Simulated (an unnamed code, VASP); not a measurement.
**Two plane-wave programs on Si3S2**

INCAR

```
PREC     = Accurate       # precision mode
ENCUT    = 600            # plane-wave cutoff, eV
EDIFF    = 1E-6           # SCF threshold, eV
ISMEAR   = 0              # smearing method
SIGMA    = 0.1            # smearing width, eV
LREAL    = F              # projectors in reciprocal space
LASPH    = T              # aspherical terms in the spheres
NELM     = 100            # most SCF steps
ALGO     = Normal         # electronic algorithm
ISIF     = 3              # what is computed and relaxed
LWAVE    = F              # write WAVECAR
LCHARG   = F              # write CHGCAR
GGA      = PE             # functional
IBRION   = 2              # ionic algorithm
NSW      = 100            # ionic steps
EDIFFG   = -0.01          # ionic threshold
```

File KPOINTS:

```
regular mesh
0
Gamma
  12 12 6
```

The input POSCAR:

```
Si3S2
1.0
    4.2294851707      0.0000000000      0.0000000000
   -2.1147425853      3.6628416027      0.0000000000
    0.0000000000      0.0000000000      5.5459083727
Si S
3 2
Direct
    0.0000000000      0.0000000000      0.0000000000
    0.3333333333      0.6666666667      0.7740772963
    0.6666666667      0.3333333333      0.2259227037
    0.3333333333      0.6666666667      0.3554851275
    0.6666666667      0.3333333333      0.6445148725
```

Input for the unnamed code:

```yaml
crystal:
  lattice:
    - [4.2294851707, 0.0, 0.0]
    - [-2.1147425853, 3.6628416027, 0.0]
    - [0.0, 0.0, 5.5459083727]
  atoms:
    - { symbol: Si, position: [0.0, 0.0, 0.0] }
    - { symbol: Si, position: [0.3333333333, 0.6666666667, 0.7740772963] }
    - { symbol: Si, position: [0.6666666667, 0.3333333333, 0.2259227037] }
    - { symbol: S, position: [0.3333333333, 0.6666666667, 0.3554851275] }
    - { symbol: S, position: [0.6666666667, 0.3333333333, 0.6445148725] }
basis:
  ecutwfc: 420
kpoints:
  mp_grid: { grid: [12, 12, 6] }
hamiltonian:
  xc: pbe
scf:
  occupations: { method: gaussian, width: 0.1 }
output:
  forces: true
  stress: true
  eigenvalues: true
relax:
  adjacent_minimum: "off"
  f_tol: 0.01
  max_steps: 80
  cell: { stress_tol: 0.05 }
```

Alike in both runs: task relaxation of cell and atoms; functional PBE; k mesh 12 × 12 × 6; occupations gaussian, width 0.1 eV; no spin polarisation.

|  | VASP | unnamed code |
| --- | --- | --- |
| version | VASP 6.6.1 | unnamed code |
| potentials or method | VASP PAW PBE potentials, release 64 (Si, S) | scalar-relativistic, plane waves, PAW |
| plane-wave cutoff (eV) | 600 | 420 |
| valence electrons in the cell | 24 | 24 |

|  | VASP | unnamed code | unnamed code less VASP |
| --- | --- | --- | --- |
| gap on the k mesh at the Fermi level, each at its own relaxed structure (eV) | none | none | - |
| relaxed volume (Å³/atom) | 17.21 | 17.22 | +0.009 |
| relaxed length of the cell vector where the two differ most in proportion (Å) | 5.483 | 5.490 | +0.0071 |

A gap of «none» marks a metal or a gap that the smearing closes.
